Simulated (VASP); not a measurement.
Set up this calculation in VASP 6.6.1, as the native input.

| Item | Value |
| --- | --- |
| Task | single point |
| Functional | PBE |
| Potentials or basis | VASP PAW PBE potentials, release 64 (Fe) |
| Cutoff | 600 eV |
| k mesh | 22 × 22 × 22 |
| Occupations | gaussian, width 0.1 eV |
| Spin | no spin polarisation |
| Dipole correction | no |
| Further INCAR settings | ALGO = Normal; EDIFF = 1e-06; NBANDS = 10 |

The structure of Fe lies in POSCAR:

```
Fe
1.0
   -1.3791879452      1.3791879452      1.3791879452
    1.3791879452     -1.3791879452      1.3791879452
    1.3791879452      1.3791879452     -1.3791879452
Fe
1
Direct
    0.0000000000      0.0000000000      0.0000000000
```

One way to write it, as run:

INCAR

```
PREC = Accurate
ENCUT = 600
EDIFF = 1E-6
ISMEAR = 0
SIGMA = 0.1
LREAL = False
LASPH = True
NELM = 120
ALGO = Normal
ISIF = 2
LWAVE = False
LCHARG = False
GGA = PE
NBANDS = 10
GGA_COMPAT = False
```

KPOINTS

```
regular mesh
0
Gamma
  22 22 22
```

Potentials or basis: VASP PAW PBE potentials, release 64 (Fe).

Run with:

```sh
$ cat potpaw_PBE.64/Fe/POTCAR > POTCAR
$ mpirun -np 1 vasp_std > vasp.out
```

Results of the run:

The pressure is -0.6 GPa and the band gap on the k mesh is zero (bands 4 and 5 overlap by 2.11 eV).

Caveat: the run has no spin polarisation.

Run time: 28 s on 1 thread of Intel Xeon 8481C, with other jobs on the host, peak memory 0.16 GiB.
